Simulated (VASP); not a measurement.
# Ge (Fd-3m) in VASP: single point with PBE

Aim: the single point of Ge with PBE.

Everything below comes from runs of VASP 6.6.1. Logs are shortened: lines on timing, memory, paths and dates and some standing lists are left out, and cuts for length are marked.

## Step 1: The cell of the first run

The structure is cubic, space group Fd-3m (No. 227). Conventional cell: a = 5.762 Å, b = 5.762 Å, c = 5.762 Å, α = 90.00°, β = 90.00°, γ = 90.00°. Ge (site symmetry -43m) has 4 Ge at 2.49 Å within 3.3 Å.

## Step 2: Single point, PBE

File INCAR:

```
SYSTEM = Ge
PREC = Accurate
ENCUT = 500
EDIFF = 1E-6
ISMEAR = 0
SIGMA = 0.1
LREAL = .FALSE.
LASPH = .TRUE.
NELM = 120
ALGO = Normal
ISIF = 2
LWAVE = .FALSE.
LCHARG = .FALSE.
GGA = PE
NBANDS = 21
GGA_COMPAT = .FALSE.
```

File KPOINTS:

```
Automatic mesh
0
G
  12 12 12
  0 0 0
```

File POSCAR:

```
Ge
1.0
    0.0000000000      2.8807770249      2.8807770249
    2.8807770249      0.0000000000      2.8807770249
    2.8807770249      2.8807770249      0.0000000000
Ge
2
Direct
    0.0000000000      0.0000000000      0.0000000000
    0.2500000000      0.2500000000      0.2500000000
```

Potentials or basis: VASP PAW PBE potentials, release 64 (Ge_d).

Launch:

```
$ cat potpaw_PBE.64/Ge_d/POTCAR > POTCAR
$ mpirun -np 1 vasp_std > vasp.out
```

OUTCAR:

```text
SYSTEM = Ge
   PREC = Accurate
   ENCUT = 500
   EDIFF = 1E-6
   ISMEAR = 0
   LREAL = .FALSE.
   LASPH = .TRUE.
   NELM = 120
   ISIF = 2
   GGA = PE

 ion  position               nearest neighbor table
   1  0.000  0.000  0.000-   2 2.49   2 2.49   2 2.49   2 2.49
   2  0.250  0.250  0.250-   1 2.49   1 2.49   1 2.49   1 2.49

  LATTYP: Found a face centered cubic cell.
 ALAT       =     5.7615540498

  Lattice vectors:

 A1 = (   0.0000000000,   2.8807770249,   2.8807770249)
 A2 = (   2.8807770249,   0.0000000000,   2.8807770249)
 A3 = (   2.8807770249,   2.8807770249,   0.0000000000)

Analysis of symmetry for initial positions (statically):
=====================================================================
 Subroutine PRICEL returns:
 Original cell was already a primitive cell.

 Routine SETGRP: Setting up the symmetry group for a
 face centered cubic supercell.

 Subroutine GETGRP returns: Found 48 space group operations
 (whereof 24 operations were pure point group operations)
 out of a pool of 48 trial point group operations.

The static configuration has the point symmetry T_d .
 The point group associated with its full space group is O_h .

Analysis of symmetry for dynamics (positions and initial velocities):
=====================================================================
 Subroutine PRICEL returns:
 Original cell was already a primitive cell.

 Routine SETGRP: Setting up the symmetry group for a
 face centered cubic supercell.

 Subroutine GETGRP returns: Found 48 space group operations
 (whereof 24 operations were pure point group operations)
 out of a pool of 48 trial point group operations.

The dynamic configuration has the point symmetry T_d .
 The point group associated with its full space group is O_h .

 Subroutine INISYM returns: Found 48 space group operations
 (whereof 24 operations are pure point group operations),
 and found     1 'primitive' translations

----------------------------------------------------------------------------------------

                                     Primitive cell

  volume of cell :      47.8144

  direct lattice vectors                    reciprocal lattice vectors
     0.000000000  2.880777025  2.880777025    -0.173564283  0.173564283  0.173564283
     2.880777025  0.000000000  2.880777025     0.173564283 -0.173564283  0.173564283
     2.880777025  2.880777025  0.000000000     0.173564283  0.173564283 -0.173564283

  length of vectors
     4.074033939  4.074033939  4.074033939     0.300622157  0.300622157  0.300622157

  position of ions in fractional coordinates (direct lattice)
     0.000000000  0.000000000  0.000000000
     0.250000000  0.250000000  0.250000000

  ion indices of the primitive-cell ions
   primitive index   ion index
                 1           1
                 2           2

----------------------------------------------------------------------------------------

 KPOINTS: Automatic mesh

Automatic generation of k-mesh.
 Grid dimensions read from file:
 generate k-points for:   12   12   12

 Generating k-lattice:

  Cartesian coordinates                     Fractional coordinates (reciprocal lattice)
    -0.014463690  0.014463690  0.014463690     0.083333333  0.000000000  0.000000000
     0.014463690 -0.014463690  0.014463690     0.000000000  0.083333333  0.000000000
     0.014463690  0.014463690 -0.014463690     0.000000000  0.000000000  0.083333333

  Length of vectors
     0.025051846  0.025051846  0.025051846

  Shift w.r.t. Gamma in fractional coordinates (k-lattice)
     0.000000000  0.000000000  0.000000000

 Subroutine IBZKPT returns following result:
 ===========================================

 Found     72 irreducible k-points:

 Following reciprocal coordinates:
            Coordinates               Weight
  0.000000  0.000000  0.000000      1.000000
  0.083333  0.000000  0.000000      8.000000
  0.166667  0.000000  0.000000      8.000000
  0.250000  0.000000  0.000000      8.000000
  0.333333  0.000000  0.000000      8.000000
  0.416667  0.000000  0.000000      8.000000
[... 16 lines left out ...]
  0.500000  0.166667  0.000000     24.000000
 -0.416667  0.166667  0.000000     24.000000
 [... further k-points ...]
   k-points           NKPTS =     72   k-points in BZ     NKDIM =     72   number of bands    NBANDS=     21
   number of dos      NEDOS =    301   number of ions     NIONS =      2
   total plane-waves  NPLWV =  27000
   dimension x,y,z NGX =    30 NGY =   30 NGZ =   30
   dimension x,y,z NGXF=    60 NGYF=   60 NGZF=   60
   ions per type =               2
   NGX,Y,Z   is equivalent  to a cutoff of  12.24, 12.24, 12.24 a.u.
   NGXF,Y,Z  is equivalent  to a cutoff of  24.48, 24.48, 24.48 a.u.
 SYSTEM =  Ge
   PREC   = accura    normal or accurate (medium, high low for compatibility)
   ISTART =      0    job   : 0-new  1-cont  2-samecut
   ICHARG =      2    charge: 1-file 2-atom 10-const
   ISPIN  =      1    spin polarized calculation?
   LNONCOLLINEAR =      F non collinear calculations
   LSORBIT =      F    spin-orbit coupling
   LASPH  =      T    aspherical Exc in radial PAW
   ENCUT  =  500.0 eV  36.75 Ry    6.06 a.u.   7.43  7.43  7.43*2*pi/ulx,y,z
   NELM   =    120;   NELMIN=  2; NELMDL= -5     # of ELM steps
   EDIFF  = 0.1E-05   stopping-criterion for ELM
   LREAL  =      F    real-space projection
   EDIFFG = 0.1E-04   stopping-criterion for IOM
   NSW    =      0    number of steps for IOM
   IBRION =     -1    ionic relax: 0-MD 1-quasi-New 2-CG
   NFREE  =      0    steps in history (QN), initial steepest desc. (CG)
   ISIF   =      2    stress and relaxation
   ISYM   =      2    0-nonsym 1-usesym 2-fastsym
   POTIM  = 0.5000    time-step for ionic-motion
   TEBEG  =    0.0;   TEEND  =   0.0 temperature during run
   PSTRESS=    0.0 pullay stress
   NELECT =      28.0000    total number of electrons
   NUPDOWN=      -1.0000    fix difference up-down
   EMIN   =  10.00;   EMAX   =-10.00  energy-range for DOS
   EFERMI =   0.00;   METHOD = LEGACY
   ISMEAR =     0;   SIGMA  =   0.10  broadening in eV -4-tet -1-fermi 0-gaus
   EFERMI_NEDOS =   21; number of points for ismear=-14 and -15
   IALGO  =     38    algorithm
   IMIX   =      4    mixing-type and parameters
     AMIX     =   0.40;   BMIX     =  1.00
     AMIX_MAG =   1.60;   BMIX_MAG =  1.00
  volume/ion in A,a.u.               =      23.91       161.33
  Fermi-wavevector in a.u.,A,eV,Ry     =   1.369645  2.588253 25.523524  1.875926
  Thomas-Fermi vector in A             =   2.495501
   LORBIT       =      0    0 simple, 1 ext, 2 COOP (PROOUT), +10 PAW based schemes
   GGA     = PE    functional components
   LHFCALC =     F    Hartree Fock is set to
   AEXX    =    0.0000 exact exchange contribution
   IVDW    =     0    specifies the selected vdW correction
   LEPSILON=     F    determine dielectric tensor
   LRPA    =     F    only Hartree local field effects (RPA)
 non-spin polarized calculation
 Gauss-broadening in eV      SIGMA  =   0.10
  energy-cutoff  :      500.00
  volume of cell :       47.81
 maximum number of plane-waves:      1243
 NGX is ok and might be reduce to    30

 number of electron      27.9999979 magnetization

 Free energy of the ion-electron system (eV)
  ---------------------------------------------------
  ext. energy  EPLUGINS =         0.00000000
  ---------------------------------------------------
  free energy    TOTEN  =        -9.03577307 eV

  energy without entropy =       -9.03532759  energy(sigma->0) =       -9.03555033

 E-fermi :   4.4544     XC(G=0):  -9.6690

 val. band max:        4.3209613085   @ k =   0.0833   0.0000   0.0000
 cond. band min:       4.4752797661   @ k =   0.0000   0.0000   0.0000
 fundamental gap:      0.1543184577
 Fermi energy:         4.4544215991

 k-point     1 :       0.0000    0.0000    0.0000
  band No.  band energies     occupation
      1     -20.2709      2.00000
      2     -20.2709      2.00000
      3     -20.2709      2.00000
      4     -20.2388      2.00000
      5     -20.2388      2.00000
      6     -20.0559      2.00000
[... 13 lines left out ...]
     20      13.8136      0.00000
     21      13.8136      0.00000

 k-point     2 :       0.0833    0.0000    0.0000
  band No.  band energies     occupation
      1     -20.2745      2.00000
      2     -20.2745      2.00000
      3     -20.2699      2.00000
      4     -20.2338      2.00000
      5     -20.2338      2.00000
      6     -20.0625      2.00000
[... 13 lines left out ...]
     20      13.2857      0.00000
     21      13.2857      0.00000

 k-point     3 :       0.1667    0.0000    0.0000
  band No.  band energies     occupation
      1     -20.2811      2.00000
      2     -20.2811      2.00000
      3     -20.2671      2.00000
      4     -20.2239      2.00000
      5     -20.2239      2.00000
      6     -20.0718      2.00000
[... 13 lines left out ...]
     20      12.7530      0.00000
     21      12.7530      0.00000

 k-point     4 :       0.2500    0.0000    0.0000
  band No.  band energies     occupation
      1     -20.2866      2.00000
      2     -20.2866      2.00000
      3     -20.2632      2.00000
      4     -20.2143      2.00000
      5     -20.2143      2.00000
      6     -20.0795      2.00000
[... 13 lines left out ...]
     20      12.7230      0.00000
     21      12.7230      0.00000

 k-point     5 :       0.3333    0.0000    0.0000
  band No.  band energies     occupation
      1     -20.2900      2.00000
      2     -20.2900      2.00000
      3     -20.2592      2.00000
      4     -20.2073      2.00000
      5     -20.2073      2.00000
      6     -20.0847      2.00000
[... 13 lines left out ...]
     20      13.3158      0.00000
     21      13.3158      0.00000
[... 382 lines left out ...]
     20      14.0002      0.00000
     21      14.5806      0.00000

 k-point    22 :       0.4167    0.1667    0.0000
  band No.  band energies     occupation
      1     -20.3029      2.00000
      2     -20.2923      2.00000
      3     -20.2499      2.00000
      4     -20.1988      2.00000
      5     -20.1810      2.00000
      6     -20.1240      2.00000
[... 13 lines left out ...]
     20      14.2914      0.00000
     21      15.3936      0.00000

 k-point    23 :       0.5000    0.1667    0.0000
  band No.  band energies     occupation
      1     -20.3064      2.00000
      2     -20.2953      2.00000
      3     -20.2405      2.00000
      4     -20.1911      2.00000
      5     -20.1840      2.00000
      6     -20.1182      2.00000
[... 13 lines left out ...]
     20      15.1315      0.00000
     21      15.4441      0.00000

 k-point    24 :      -0.4167    0.1667    0.0000
  band No.  band energies     occupation
      1     -20.3067      2.00000
      2     -20.2974      2.00000
      3     -20.2357      2.00000
      4     -20.1918      2.00000
      5     -20.1857      2.00000
      6     -20.1066      2.00000
[... 13 lines left out ...]
     20      13.9710      0.00000
     21      14.5845      0.00000

 [... further k-points ...]

------------------------ aborting loop because EDIFF is reached ----------------------------------------

  FORCE on cell =-STRESS in cart. coord.  units (eV):
  Direction    XX          YY          ZZ          XY          YZ          ZX
  --------------------------------------------------------------------------------------
  -------------------------------------------------------------------------------------
  Total       -0.0350614     -0.0350614     -0.0350614      0.0000000      0.0000000      0.0000000
  in kB       -1.1748465     -1.1748465     -1.1748465      0.0000000      0.0000000      0.0000000
  external PRESSURE =      -1.1748465 kB  Pullay stress =       0.0000000 kB

 VOLUME and BASIS-vectors are now :
 -----------------------------------------------------------------------------
  energy-cutoff  :      500.00
  volume of cell :       47.81
      direct lattice vectors                 reciprocal lattice vectors
     0.000000000  2.880777025  2.880777025    -0.173564283  0.173564283  0.173564283
     2.880777025  0.000000000  2.880777025     0.173564283 -0.173564283  0.173564283
     2.880777025  2.880777025  0.000000000     0.173564283  0.173564283 -0.173564283

 POSITION                                       TOTAL-FORCE (eV/Angst)
 -----------------------------------------------------------------------------------
      0.00000      0.00000      0.00000        -0.000000      0.000000     -0.000000
      1.44039      1.44039      1.44039         0.000000     -0.000000      0.000000
 -----------------------------------------------------------------------------------
    total drift:                                0.000000      0.000000      0.000000

  FREE ENERGIE OF THE ION-ELECTRON SYSTEM (eV)
  ---------------------------------------------------
  free  energy   TOTEN  =        -9.0357730681 eV

  energy  without entropy=       -9.0353275892  energy(sigma->0) =       -9.03555033
```

Wall time 51 s (1 thread of Intel Xeon 8481C, shared host); peak memory 0.2 GiB.

What came out:

| Property | Result |
| --- | --- |
| Free energy | -9.0358 eV |
| Pressure | -0.1 GPa |
| Band gap on the k mesh | zero (filled and empty bands touch) |

Caveat: semilocal functionals underestimate gaps, and a narrow one can read as zero.

The gap in the log of VASP goes by the Fermi energy; the results here count the filled bands.